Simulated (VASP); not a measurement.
# LaFeO2 (P1) in VASP: single point with r2SCAN+U

Aim: the single point of LaFeO2 with r2SCAN+U.

Everything below comes from runs of VASP 6.6.1. Logs are shortened: lines on timing, memory, paths and dates and some standing lists are left out, and cuts for length are marked.

**1. The cell of the first run**

The typed cell holds 4 atoms: a = 4.084 Å, b = 4.063 Å, c = 3.533 Å, α = 89.62°, β = 89.70°, γ = 90.33°.

**2. Single point, r2SCAN+U, collinear spin, ferrimagnetic start**

File POSCAR:

```
LaFeO2
1.0
    4.0840360000     -0.0116550000      0.0106190000
   -0.0116550000      4.0627950000      0.0134520000
    0.0092450000      0.0117120000      3.5327050000
La Fe O
1 1 2
Direct
    0.4922570000      0.4645650000      0.5532900000
    0.0021420000      0.9814860000      0.0503520000
    0.5274450000      0.9779630000      0.9844520000
    0.0456950000      0.4771110000      0.0256460000
```

File INCAR.step1:

```
SYSTEM = LaFeO2
ALGO = Normal
EDIFF = 1E-4
ENCUT = 520
GGA = PE
ISMEAR = -5
ISPIN = 2
LASPH = .True.
LCHARG = .False.
LDAU = .True.
LDAUJ = 0 0.56 0
LDAUL = -1 2 -1
LDAUTYPE = 1
LDAUU = 0 2.59 0
LMAXMIX = 6
LREAL = .False.
LWAVE = .True.
MAGMOM = -0.05 3.4 0.07 0.07
NELM = 150
PREC = Accurate
SIGMA = 0.1
```

File INCAR.step2:

```
SYSTEM = LaFeO2
ALGO = Normal
EDIFF = 1E-6
ENCUT = 520
ISIF = 2
ISMEAR = -1
ISPIN = 2
ISTART = 1
LASPH = .True.
LCHARG = .False.
LDAU = .True.
LDAUJ = 0 0.56 0
LDAUL = -1 2 -1
LDAUPRINT = 1
LDAUTYPE = 1
LDAUU = 0 2.59 0
LMAXMIX = 6
LMIXTAU = .True.
LORBIT = 11
LREAL = .False.
LWAVE = .False.
MAGMOM = -0.05 3.4 0.07 0.07
METAGGA = R2SCAN
NELM = 150
PREC = Accurate
SIGMA = 0.1
```

File KPOINTS:

```
k-points
0
Gamma
  5 5 5
  0 0 0
```

Potentials or basis: VASP PAW PBE potentials, release 64 (La, Fe, O).

Run with:

```console
$ cat potpaw_PBE.64/La/POTCAR potpaw_PBE.64/Fe/POTCAR potpaw_PBE.64/O/POTCAR > POTCAR
$ cp INCAR.step1 INCAR
$ mpirun -np 1 vasp_std > vasp.out
$ cp INCAR.step2 INCAR
$ mpirun -np 1 vasp_std > vasp.out
```

OUTCAR:

```text
SYSTEM = LaFeO2
   EDIFF = 1E-6
   ENCUT = 520
   ISIF = 2
   ISMEAR = -1
   ISPIN = 2
   ISTART = 1
   LASPH = .True.
   LORBIT = 11
   LREAL = .False.
   METAGGA = R2SCAN
   NELM = 150
   PREC = Accurate

 ion  position               nearest neighbor table
   1  0.492  0.465  0.553-   4 2.47   3 2.49   3 2.59   4 2.62   4 2.82   2 3.29   2 3.32   2 3.36
                             2 3.38   2 3.40
   2  0.002  0.981  0.050-   3 1.95   4 2.02   4 2.06   3 2.16   1 3.29   1 3.32   1 3.36   1 3.38
                             1 3.40
   3  0.527  0.978  0.984-   2 1.95   2 2.16   1 2.49   1 2.59
   4  0.046  0.477  0.026-   2 2.02   2 2.06   1 2.47   1 2.62   1 2.82

  LATTYP: Found a triclinic cell.
 ALAT       =     5.3860521258
 B/A-ratio  =     0.7582671575
 C/A-ratio  =     1.0028791304
 COS(alpha) =     0.0008918392
 COS(beta)  =     0.4329173557
 COS(gamma) =     0.7548514999

  Lattice vectors:

 A1 = (   4.0747910000,  -0.0233670000,  -3.5220860000)
 A2 = (   4.0840360000,  -0.0116550000,   0.0106190000)
 A3 = (   0.0024100000,  -4.0745070000,  -3.5461570000)

Analysis of symmetry for initial positions (statically):
=====================================================================
 Subroutine PRICEL returns:
 Original cell was already a primitive cell.

 Routine SETGRP: Setting up the symmetry group for a
 triclinic supercell.

 Subroutine GETGRP returns: Found  1 space group operations
 (whereof  1 operations were pure point group operations)
 out of a pool of  2 trial point group operations.

The static configuration has the point symmetry C_1 .

Analysis of symmetry for dynamics (positions and initial velocities):
=====================================================================
 Subroutine PRICEL returns:
 Original cell was already a primitive cell.

 Routine SETGRP: Setting up the symmetry group for a
 triclinic supercell.

[... 188 lines left out ...]
  o =  0.1607  v =  0.0000  0.0000  0.0000  0.0000  0.0000  0.0107  0.0374  0.0304 -0.0403 -0.9980      0.0000  0.0000  0.0000  0.0000  0.0000  0.0000  0.0000  0.0000  0.0000  0.0000
  o =  0.2690  v =  0.0000  0.0000  0.0000  0.0000  0.0000  0.3779  0.0380  0.9245  0.0066  0.0334      0.0000  0.0000  0.0000  0.0000  0.0000  0.0000  0.0000  0.0000  0.0000  0.0000
  o =  0.8713  v =  0.0000  0.0000  0.0000  0.0000  0.0000 -0.0424  0.6893 -0.0160  0.7231 -0.0043      0.0000  0.0000  0.0000  0.0000  0.0000  0.0000  0.0000  0.0000  0.0000  0.0000
  o =  0.9098  v = -0.0907 -0.0628  0.9875 -0.1128  0.0023  0.0000  0.0000  0.0000  0.0000  0.0000      0.0000  0.0000  0.0000  0.0000  0.0000  0.0000  0.0000  0.0000  0.0000  0.0000
  o =  0.9321  v =  0.0602 -0.6859 -0.1198 -0.7152 -0.0057  0.0000  0.0000  0.0000  0.0000  0.0000      0.0000  0.0000  0.0000  0.0000  0.0000  0.0000  0.0000  0.0000  0.0000  0.0000
  o =  0.9533  v = -0.0354  0.7222 -0.0362 -0.6897  0.0113  0.0000  0.0000  0.0000  0.0000  0.0000      0.0000  0.0000  0.0000  0.0000  0.0000  0.0000  0.0000  0.0000  0.0000  0.0000
  o =  0.9662  v = -0.9934 -0.0615 -0.0961 -0.0085 -0.0066  0.0000  0.0000  0.0000  0.0000  0.0000      0.0000  0.0000  0.0000  0.0000  0.0000  0.0000  0.0000  0.0000  0.0000  0.0000
  o =  1.0223  v = -0.0056 -0.0124 -0.0032  0.0039  0.9999  0.0000  0.0000  0.0000  0.0000  0.0000      0.0000  0.0000  0.0000  0.0000  0.0000  0.0000  0.0000  0.0000  0.0000  0.0000

 number of electron      30.9999999 magnetization       3.2849270

 Free energy of the ion-electron system (eV)
  ---------------------------------------------------
  ext. energy  EPLUGINS =         0.00000000
  ---------------------------------------------------
  free energy    TOTEN  =       -64.54627883 eV

  energy without entropy =      -64.52425950  energy(sigma->0) =      -64.53526916

 E-fermi :   8.2756     XC(G=0): -11.5971

 val. band max:        8.2378127420   @ k =  -0.2000  -0.4000   0.4000
 cond. band min:       8.2763186361   @ k =  -0.2000   0.2000  -0.0000
 fundamental gap:      0.0385058941
 Fermi energy:         8.2755563715

 spin component 1

 k-point     1 :       0.0000    0.0000    0.0000
  band No.  band energies     occupation
      1     -26.2592      1.00000
      2     -12.7671      1.00000
      3     -12.2530      1.00000
      4      -9.4407      1.00000
      5      -9.3346      1.00000
      6      -9.0251      1.00000
[... 1145 lines left out ...]
     20      10.3915      0.00000
     21      10.4492      0.00000

 [... further k-points ...]
[... 5 lines left out ...]
  --------------------------------------------------------------------------------------
  -------------------------------------------------------------------------------------
  Total       -1.0200382     -1.7936349     -2.1165083     -1.2431532     -0.2051012     -0.1185849
  in kB      -27.8815209    -49.0268605    -57.8522182    -33.9801025     -5.6061955     -3.2413763
  external PRESSURE =     -44.9201999 kB  Pullay stress =       0.0000000 kB

 VOLUME and BASIS-vectors are now :
 -----------------------------------------------------------------------------
  energy-cutoff  :      520.00
  volume of cell :       58.62
      direct lattice vectors                 reciprocal lattice vectors
     4.084036000 -0.011655000  0.010619000     0.244859507  0.000704561 -0.000643127
    -0.011655000  4.062795000  0.013452000     0.000704562  0.246140702 -0.000817876
     0.009245000  0.011712000  3.532705000    -0.000738709 -0.000939384  0.283074254

 POSITION                                       TOTAL-FORCE (eV/Angst)
 -----------------------------------------------------------------------------------
      2.01010      1.88818      1.96609         0.216948      0.250730     -0.284120
     -0.00223      3.98814      0.19110         0.841763     -0.603599     -0.353422
      2.15181      3.97865      3.49653        -0.787346      0.055393      0.367859
      0.18130      1.93817      0.09750        -0.271365      0.297475      0.269683
 -----------------------------------------------------------------------------------
    total drift:                               -0.005878      0.008141      0.004058

  FREE ENERGIE OF THE ION-ELECTRON SYSTEM (eV)
  ---------------------------------------------------
  free  energy   TOTEN  =       -64.5462788281 eV

  energy  without entropy=      -64.5242594954  energy(sigma->0) =      -64.53526916

 total charge

# of ion       s       p       d       f       tot
--------------------------------------------------
    1        1.981   5.702   0.575   0.197   8.456
    2        0.348   0.409   6.151   0.000   6.908
    3        1.562   3.468   0.000   0.000   5.030
    4        1.562   3.468   0.000   0.000   5.030
--------------------------------------------------
tot          5.453  13.047   6.725   0.197  25.423

 magnetization (x)

# of ion       s       p       d       f       tot
--------------------------------------------------
    1       -0.003  -0.003  -0.043  -0.028  -0.077
    2        0.022   0.003   3.392   0.000   3.416
    3        0.007   0.049   0.000   0.000   0.055
    4        0.007   0.049   0.000   0.000   0.056
--------------------------------------------------
tot          0.032   0.098   3.349  -0.028   3.451
```

It took 11 min on 1 thread of AMD EPYC 9R14 (Zen 4), shared host; peak memory 0.28 GiB.

Results:

| Property | Result |
| --- | --- |
| Free energy | -64.5463 eV |
| Pressure | -4.5 GPa |
| Largest force | 1.094 eV/Å |
| Net moment | 3.28 μB per cell |
| Site moments | La -0.08; Fe +3.42; O +0.06 μB |
| Valence electrons inside the program's atomic spheres | La 8.46; Fe 6.91; O 5.03 |

Forces on the atoms (eV/Å):
```
La   0.217  0.251 -0.284
Fe   0.842 -0.604 -0.353
O   -0.787  0.055  0.368
O   -0.271  0.297  0.270
```

Levels at points of the mesh, in eV from the Fermi level:
Spin up:
```csv
k point,band 15,band 16,band 17,band 18,band 19,band 20
"(0.00, 0.00, 0.00)",-3.87,-3.70,-3.07,-0.83,1.22,1.76
```
Spin down:
| k point | band 12 | band 13 | band 14 | band 15 | band 16 | band 17 |
| --- | --- | --- | --- | --- | --- | --- |
| (0.00, 0.00, 0.00) | -4.06 | -2.70 | -1.31 | 0.32 | 1.04 | 1.46 |

Eigenvalues of the final occupation matrices:
| site | spin | trace | eigenvalues |
| --- | --- | --- | --- |
| site 2 d | 1 | 4.78 | 0.91 0.93 0.95 0.97 1.02 |
| site 2 d | 2 | 1.39 | 0.04 0.05 0.16 0.27 0.87 |

Caveat: the PAW data sets were made with another functional, which shifts forces and pressure a little; spin-orbit coupling is left out, which moves the levels of the heavy elements; a cell with one magnetic atom can't hold antiferromagnetic order, which such compounds often take; tetrahedron occupations give inexact forces and stress in metals.
